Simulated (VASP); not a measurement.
# Al5TeO4 (P-3m1) in VASP: notebook

Al5TeO4 is run at these levels: PBE; tasks: single point, relaxation of cell and atoms.

All numbers are computed with VASP 6.6.1; they aren't measurements. Logs are shortened: lines on timing, memory, paths and dates and some standing lists are left out, and cuts for length are marked.

### 1 The cell of the first run

Symmetry: P-3m1, No. 164, trigonal system. Conventional cell: a = 3.262 Å, b = 3.262 Å, c = 13.238 Å, α = 90.00°, β = 90.00°, γ = 120.00°. Al (site symmetry -3m) has 2 Al at 2.10 Å and 6 O at 2.16 Å within 2.8 Å. Within 2.9 Å of Al (site symmetry 3m) lie 4 Al at 2.10 to 2.82 Å and 6 O at 2.16 Å. Within 2.9 Å of Al (site symmetry 3m) lie 3 O at 2.16 Å and 3 Al at 2.82 Å. Within 4.0 Å of Te (site symmetry -3m) lie 6 Al at 3.06 Å and 6 Te at 3.26 Å and 6 O at 3.95 Å. O (site symmetry 3m) has 6 Al at 2.16 Å and 6 O at 2.82 Å within 2.9 Å. O (site symmetry 3m) has 6 Al at 2.16 Å and 3 O at 2.82 Å within 2.9 Å.

### 2 Single point, PBE

File INCAR:

```
SYSTEM = Al5TeO4
PREC = Accurate
ENCUT = 520
EDIFF = 1E-7
ISMEAR = 0
SIGMA = 0.1
LREAL = .FALSE.
LASPH = .TRUE.
NELM = 80
ALGO = Normal
ISIF = 2
LWAVE = .FALSE.
LCHARG = .FALSE.
GGA = PE
NBANDS = 34
```

File KPOINTS:

```
Automatic mesh
0
G
  6 6 2
  0 0 0
```

File POSCAR:

```
Al5TeO4
1.0
    3.2618138700      0.0000000000      0.0000000000
   -1.6309069400      2.8248136800      0.0000000000
    0.0000000000      0.0000000000     13.2378029500
Al Te O
5 1 4
Direct
    0.0000000000      0.0000000000      0.0000000000
    0.0000000000      0.0000000000      0.1586972000
    0.6666666700      0.3333333300      0.3173944000
    0.3333333300      0.6666666700      0.6826056000
    0.0000000000      0.0000000000      0.8413028000
    0.0000000000      0.0000000000      0.5000000000
    0.3333333300      0.6666666700      0.9206514000
    0.6666666700      0.3333333300      0.0793486000
    0.3333333300      0.6666666700      0.2380458000
    0.6666666700      0.3333333300      0.7619542000
```

Potentials or basis: VASP PAW PBE potentials, release 64 (Al, Te, O).

Command:

```
$ cat potpaw_PBE.64/Al/POTCAR potpaw_PBE.64/Te/POTCAR potpaw_PBE.64/O/POTCAR > POTCAR
$ mpirun -np 1 vasp_std > vasp.out
```

OUTCAR:

```text
SYSTEM = Al5TeO4
   PREC = Accurate
   ENCUT = 520
   EDIFF = 1E-7
   ISMEAR = 0
   LREAL = .FALSE.
   LASPH = .TRUE.
   NELM = 80
   ISIF = 2
   GGA = PE

 ion  position               nearest neighbor table
   1  0.000  0.000  0.000-   2 2.10   5 2.10   7 2.16   8 2.16   8 2.16   7 2.16   8 2.16   7 2.16

   2  0.000  0.000  0.159-   1 2.10   8 2.16   9 2.16   8 2.16   9 2.16   8 2.16   9 2.16   3 2.82
                             3 2.82   3 2.82
   3  0.667  0.333  0.317-   9 2.16   9 2.16   9 2.16   2 2.82   2 2.82   2 2.82   6 3.06   6 3.06
                             6 3.06
   4  0.333  0.667  0.683-  10 2.16  10 2.16  10 2.16   5 2.82   5 2.82   5 2.82   6 3.06   6 3.06
                             6 3.06
   5  0.000  0.000  0.841-   1 2.10   7 2.16  10 2.16   7 2.16  10 2.16   7 2.16  10 2.16   4 2.82
                             4 2.82   4 2.82
   6  0.000  0.000  0.500-   3 3.06   4 3.06   3 3.06   4 3.06   3 3.06   4 3.06
   7  0.333  0.667  0.921-   5 2.16   1 2.16   5 2.16   1 2.16   5 2.16   1 2.16
   8  0.667  0.333  0.079-   2 2.16   1 2.16   2 2.16   1 2.16   2 2.16   1 2.16
   9  0.333  0.667  0.238-   3 2.16   2 2.16   3 2.16   2 2.16   2 2.16   3 2.16
  10  0.667  0.333  0.762-   4 2.16   5 2.16   4 2.16   5 2.16   5 2.16   4 2.16

  LATTYP: Found a hexagonal cell.
 ALAT       =     3.2618138700
 C/A-ratio  =     4.0584176405

  Lattice vectors:

 A1 = (   3.2618138700,   0.0000000000,   0.0000000000)
 A2 = (  -1.6309069400,   2.8248136800,   0.0000000000)
 A3 = (   0.0000000000,   0.0000000000,  13.2378029500)

Analysis of symmetry for initial positions (statically):
=====================================================================
 Subroutine PRICEL returns:
 Original cell was already a primitive cell.

 Routine SETGRP: Setting up the symmetry group for a
 hexagonal supercell.

 Subroutine GETGRP returns: Found 12 space group operations
 (whereof 12 operations were pure point group operations)
 out of a pool of 24 trial point group operations.

The static configuration has the point symmetry D_3d.

Analysis of symmetry for dynamics (positions and initial velocities):
=====================================================================
 Subroutine PRICEL returns:
 Original cell was already a primitive cell.

 Routine SETGRP: Setting up the symmetry group for a
 hexagonal supercell.

 Subroutine GETGRP returns: Found 12 space group operations
 (whereof 12 operations were pure point group operations)
 out of a pool of 24 trial point group operations.

The dynamic configuration has the point symmetry D_3d.

 Subroutine INISYM returns: Found 12 space group operations
 (whereof 12 operations are pure point group operations),
 and found     1 'primitive' translations

----------------------------------------------------------------------------------------

                                     Primitive cell

  volume of cell :     121.9733

  direct lattice vectors                    reciprocal lattice vectors
     3.261813870  0.000000000  0.000000000     0.306577886  0.177002825  0.000000000
    -1.630906940  2.824813680  0.000000000     0.000000000  0.354005649  0.000000000
     0.000000000  0.000000000 13.237802950     0.000000000  0.000000000  0.075541236

  length of vectors
     3.261813870  3.261813878 13.237802950     0.354005650  0.354005649  0.075541236

  position of ions in fractional coordinates (direct lattice)
     0.000000000  0.000000000  0.000000000
     0.000000000  0.000000000  0.158697200
     0.666666670  0.333333330  0.317394400
     0.333333330  0.666666670  0.682605600
     0.000000000  0.000000000  0.841302800
     0.000000000  0.000000000  0.500000000
     0.333333330  0.666666670  0.920651400
     0.666666670  0.333333330  0.079348600
     0.333333330  0.666666670  0.238045800
     0.666666670  0.333333330  0.761954200

  ion indices of the primitive-cell ions
   primitive index   ion index
                 1           1
                 2           2
                 3           3
                 4           4
                 5           5
                 6           6
                 7           7
                 8           8
                 9           9
                10          10

----------------------------------------------------------------------------------------

 KPOINTS: Automatic mesh

Automatic generation of k-mesh.
 Grid dimensions read from file:
 generate k-points for:    6    6    2

 Generating k-lattice:

  Cartesian coordinates                     Fractional coordinates (reciprocal lattice)
     0.051096314  0.029500471  0.000000000     0.166666667  0.000000000  0.000000000
     0.000000000  0.059000941  0.000000000     0.000000000  0.166666667  0.000000000
     0.000000000  0.000000000  0.037770618     0.000000000  0.000000000  0.500000000

  Length of vectors
     0.059000942  0.059000941  0.037770618

  Shift w.r.t. Gamma in fractional coordinates (k-lattice)
     0.000000000  0.000000000  0.000000000

 Subroutine IBZKPT returns following result:
 ===========================================

 Found     14 irreducible k-points:

 Following reciprocal coordinates:
            Coordinates               Weight
  0.000000  0.000000  0.000000      1.000000
  0.166667 -0.000000  0.000000      6.000000
  0.333333 -0.000000  0.000000      6.000000
  0.500000 -0.000000  0.000000      3.000000
  0.166667  0.166667  0.000000      6.000000
  0.333333  0.166667  0.000000     12.000000
  0.333333  0.333333  0.000000      2.000000
  0.000000  0.000000  0.500000      1.000000
  0.166667 -0.000000  0.500000      6.000000
  0.333333 -0.000000  0.500000      6.000000
  0.500000 -0.000000  0.500000      3.000000
  0.166667  0.166667  0.500000      6.000000
  0.333333  0.166667  0.500000     12.000000
  0.333333  0.333333  0.500000      2.000000
   k-points           NKPTS =     14   k-points in BZ     NKDIM =     14   number of bands    NBANDS=     34
   number of dos      NEDOS =    301   number of ions     NIONS =     10
   total plane-waves  NPLWV =  56448
   dimension x,y,z NGX =    24 NGY =   24 NGZ =   98
   dimension x,y,z NGXF=    48 NGYF=   48 NGZF=  196
   ions per type =               5   1   4
   NGX,Y,Z   is equivalent  to a cutoff of  12.23, 12.23, 12.31 a.u.
   NGXF,Y,Z  is equivalent  to a cutoff of  24.46, 24.46, 24.61 a.u.
 SYSTEM =  Al5TeO4
   PREC   = accura    normal or accurate (medium, high low for compatibility)
   ISTART =      0    job   : 0-new  1-cont  2-samecut
   ICHARG =      2    charge: 1-file 2-atom 10-const
   ISPIN  =      1    spin polarized calculation?
   LNONCOLLINEAR =      F non collinear calculations
   LSORBIT =      F    spin-orbit coupling
   LASPH  =      T    aspherical Exc in radial PAW
   ENCUT  =  520.0 eV  38.22 Ry    6.18 a.u.   6.06  6.06 24.61*2*pi/ulx,y,z
   NELM   =     80;   NELMIN=  2; NELMDL= -5     # of ELM steps
   EDIFF  = 0.1E-06   stopping-criterion for ELM
   LREAL  =      F    real-space projection
   EDIFFG = 0.1E-05   stopping-criterion for IOM
   NSW    =      0    number of steps for IOM
   IBRION =     -1    ionic relax: 0-MD 1-quasi-New 2-CG
   NFREE  =      0    steps in history (QN), initial steepest desc. (CG)
   ISIF   =      2    stress and relaxation
   ISYM   =      2    0-nonsym 1-usesym 2-fastsym
   POTIM  = 0.5000    time-step for ionic-motion
   TEBEG  =    0.0;   TEEND  =   0.0 temperature during run
   PSTRESS=    0.0 pullay stress
   NELECT =      45.0000    total number of electrons
   NUPDOWN=      -1.0000    fix difference up-down
   EMIN   =  10.00;   EMAX   =-10.00  energy-range for DOS
   EFERMI =   0.00;   METHOD = LEGACY
   ISMEAR =     0;   SIGMA  =   0.10  broadening in eV -4-tet -1-fermi 0-gaus
   EFERMI_NEDOS =   21; number of points for ismear=-14 and -15
   IALGO  =     38    algorithm
   IMIX   =      4    mixing-type and parameters
     AMIX     =   0.40;   BMIX     =  1.00
     AMIX_MAG =   1.60;   BMIX_MAG =  1.00
  volume/ion in A,a.u.               =      12.20        82.31
  Fermi-wavevector in a.u.,A,eV,Ry     =   1.174151  2.218824 18.757415  1.378631
  Thomas-Fermi vector in A             =   2.310553
   LORBIT       =      0    0 simple, 1 ext, 2 COOP (PROOUT), +10 PAW based schemes
   GGA     = PE    functional components
   LHFCALC =     F    Hartree Fock is set to
   AEXX    =    0.0000 exact exchange contribution
   IVDW    =     0    specifies the selected vdW correction
   LEPSILON=     F    determine dielectric tensor
   LRPA    =     F    only Hartree local field effects (RPA)
 non-spin polarized calculation
 Gauss-broadening in eV      SIGMA  =   0.10
  energy-cutoff  :      520.00
  volume of cell :      121.97
 maximum number of plane-waves:      3342
   NGX = 13   NGY = 13   NGZ = 49

 number of electron      45.0000025 magnetization

 Free energy of the ion-electron system (eV)
  ---------------------------------------------------
  ext. energy  EPLUGINS =         0.00000000
  ---------------------------------------------------
  free energy    TOTEN  =       -47.35999952 eV

  energy without entropy =      -47.33057721  energy(sigma->0) =      -47.34528836

 E-fermi :   9.9428     XC(G=0): -11.0262

 val. band max:        9.9274611560   @ k =   0.1667   0.1667   0.5000
 cond. band min:       9.9444501484   @ k =   0.5000  -0.0000   0.5000
 fundamental gap:      0.0169889925
 Fermi energy:         9.9427823374

 k-point     1 :       0.0000    0.0000    0.0000
  band No.  band energies     occupation
      1     -12.7123      2.00000
      2     -12.2837      2.00000
      3     -11.6336      2.00000
      4     -11.0644      2.00000
      5      -4.0056      2.00000
      6       0.5519      2.00000
[... 26 lines left out ...]
     33      16.6859      0.00000
     34      16.7667      0.00000
[... 450 lines left out ...]
      4     -11.2416      2.00000
      5      -0.9645      2.00000
      6      -0.4877      2.00000
[... 26 lines left out ...]
     33      15.0451      0.00000
     34      15.0451      0.00000

------------------------ aborting loop because EDIFF is reached ----------------------------------------

  FORCE on cell =-STRESS in cart. coord.  units (eV):
  Direction    XX          YY          ZZ          XY          YZ          ZX
  --------------------------------------------------------------------------------------
  -------------------------------------------------------------------------------------
  Total        8.2296916      8.2296917     31.5225404     -0.0000000      0.0000000      0.0000000
  in kB      108.1008849    108.1008854    414.0634516     -0.0000002      0.0000000      0.0000000
  external PRESSURE =     210.0884073 kB  Pullay stress =       0.0000000 kB

 VOLUME and BASIS-vectors are now :
 -----------------------------------------------------------------------------
  energy-cutoff  :      520.00
  volume of cell :      121.97
      direct lattice vectors                 reciprocal lattice vectors
     3.261813870  0.000000000  0.000000000     0.306577886  0.177002825  0.000000000
    -1.630906940  2.824813680  0.000000000     0.000000000  0.354005649  0.000000000
     0.000000000  0.000000000 13.237802950     0.000000000  0.000000000  0.075541236

 POSITION                                       TOTAL-FORCE (eV/Angst)
 -----------------------------------------------------------------------------------
      0.00000      0.00000      0.00000         0.000000      0.000000      0.000000
      0.00000      0.00000      2.10080         0.000000      0.000000      5.182572
      1.63091      0.94160      4.20160         0.000000      0.000000      2.413951
     -0.00000      1.88321      9.03620         0.000000     -0.000000     -2.413951
      0.00000      0.00000     11.13700         0.000000     -0.000000     -5.182572
      0.00000      0.00000      6.61890         0.000000      0.000000      0.000000
     -0.00000      1.88321     12.18740         0.000000      0.000000      0.368782
      1.63091      0.94160      1.05040        -0.000000      0.000000     -0.368782
     -0.00000      1.88321      3.15120         0.000000     -0.000000     -1.369729
      1.63091      0.94160     10.08660        -0.000000      0.000000      1.369729
 -----------------------------------------------------------------------------------
    total drift:                               -0.000000      0.000000      0.000000

  FREE ENERGIE OF THE ION-ELECTRON SYSTEM (eV)
  ---------------------------------------------------
  free  energy   TOTEN  =       -47.3599995210 eV

  energy  without entropy=      -47.3305772058  energy(sigma->0) =      -47.34528836
```

Wall time 73 s (1 thread of Intel Xeon Platinum 8488C (Sapphire Rapids), shared host); peak memory 0.24 GiB.

Results:

```yaml
Free_energy: -47.3600 eV
Pressure: 21.0 GPa
Largest_force: 5.183 eV/Å
Band_gap_on_the_k_mesh: zero (an odd number of electrons rules out a gap without spin polarisation)
```

Forces in eV/Å, atoms in the order of the input:
```
Al   0.000  0.000  0.000
Al   0.000  0.000  5.183
Al   0.000  0.000  2.414
Al   0.000  0.000 -2.414
Al   0.000  0.000 -5.183
Te   0.000  0.000  0.000
O    0.000  0.000  0.369
O    0.000  0.000 -0.369
O    0.000  0.000 -1.370
O    0.000  0.000  1.370
```

Stress tensor (GPa, compression positive):
```
10.81  0.00  0.00
 0.00 10.81  0.00
 0.00  0.00 41.41
```

Levels at points of the mesh, in eV from the Fermi level:
| k point | band 18 | band 19 | band 20 | band 21 | band 22 | band 23 | band 24 | band 25 | band 26 | band 27 |
| --- | --- | --- | --- | --- | --- | --- | --- | --- | --- | --- |
| (0.00, 0.00, 0.00) | -4.88 | -4.70 | -2.41 | -2.15 | -1.58 | 0.37 | 2.75 | 2.75 | 4.06 | 4.79 |
| (0.50, 0.00, 0.00) | -6.09 | -3.69 | -1.75 | -0.53 | -0.48 | -0.22 | 0.02 | 0.15 | 1.79 | 2.28 |
| (0.00, 0.00, 0.50) | -5.97 | -3.78 | -3.11 | -1.70 | -1.66 | 0.34 | 2.75 | 2.75 | 4.12 | 4.81 |
| (0.50, 0.00, 0.50) | -6.18 | -3.65 | -1.67 | -0.69 | -0.34 | -0.32 | 0.00 | 0.02 | 2.14 | 2.28 |

Caveat: the k points lie up to 0.37 Å⁻¹ apart, too coarse for converged energies and pressures of a metal; spin-orbit coupling is left out, which moves the levels of the heavy elements; an odd number of electrons without spin polarisation forces a metal; a magnetic or distorted state may lie lower.

### 3 Single point, PBE

This run uses another cell than the first one, of 13.87 Å³/atom.

Changes to INCAR since step 2:

```diff
@@ -3,3 +3,3 @@
 ENCUT = 520
-EDIFF = 1E-7
+EDIFF = 1E-6
 ISMEAR = 0
@@ -8,3 +8,3 @@
 LASPH = .TRUE.
-NELM = 80
+NELM = 60
 ALGO = Normal
```

KPOINTS is that of step 2.

File POSCAR:

```
Al5TeO4
1.0
    3.0477023056      0.0000000027      0.0000000000
   -1.5238511551      2.6393876185      0.0000000000
    0.0000000000      0.0000000000     17.2378251445
Al Te O
5 1 4
Direct
    0.0000000000      0.0000000000      0.0000000000
    0.0000000000      0.0000000000      0.1791694890
    0.6666666667      0.3333333333      0.3440404085
    0.3333333333      0.6666666667      0.6559595915
    0.0000000000      0.0000000000      0.8208305110
    0.0000000000      0.0000000000      0.5000000000
    0.3333333333      0.6666666667      0.9431275639
    0.6666666667      0.3333333333      0.0568724361
    0.3333333333      0.6666666667      0.1787382478
    0.6666666667      0.3333333333      0.8212617522
```

Potentials or basis: VASP PAW PBE potentials, release 64 (Al, Te, O).

Command:

```
$ cat potpaw_PBE.64/Al/POTCAR potpaw_PBE.64/Te/POTCAR potpaw_PBE.64/O/POTCAR > POTCAR
$ mpirun -np 1 vasp_std > vasp.out
```

Wall time 82 s (1 thread of Intel Xeon Platinum 8488C (Sapphire Rapids), shared host); peak memory 0.27 GiB.

The run converged. Its results:

```
Free energy            : -56.3013 eV
Pressure               : -0.1 GPa
Largest force          : 0.010 eV/Å
Band gap on the k mesh : zero (an odd number of electrons rules out a gap without spin polarisation)
```

Forces on the atoms (eV/Å):
```
Al   0.000  0.000  0.000
Al   0.000  0.000 -0.005
Al   0.000  0.000 -0.010
Al   0.000  0.000  0.010
Al   0.000  0.000  0.005
Te   0.000  0.000  0.000
O    0.000  0.000  0.001
O    0.000  0.000 -0.001
O    0.000  0.000  0.006
O    0.000  0.000 -0.006
```

Levels at points of the mesh, in eV from the Fermi level:
```
           k point  band 19  band 20  band 21  band 22  band 23  band 24  band 25  band 26  band 27  band 28
(0.00, 0.00, 0.00)    -3.18    -3.05    -1.77     0.03     1.06     3.16     3.22     4.41     4.47     4.47
(0.50, 0.00, 0.00)    -3.47    -2.81    -2.24    -1.96    -0.72     0.78     0.87     2.01     2.17     3.26
(0.00, 0.00, 0.50)    -3.18    -3.18    -1.17    -0.63     1.87     2.08     4.01     4.24     4.47     4.47
(0.50, 0.00, 0.50)    -3.47    -2.82    -2.25    -1.97    -0.70     0.78     0.90     1.88     2.26     3.09
```

Caveat: the k points lie up to 0.40 Å⁻¹ apart, too coarse for converged energies and pressures of a metal; spin-orbit coupling is left out, which moves the levels of the heavy elements; an odd number of electrons without spin polarisation forces a metal; a magnetic or distorted state may lie lower.

(Part 1 of 2 ends here.)

The gap in the log of VASP goes by the Fermi energy; the results here count the filled bands.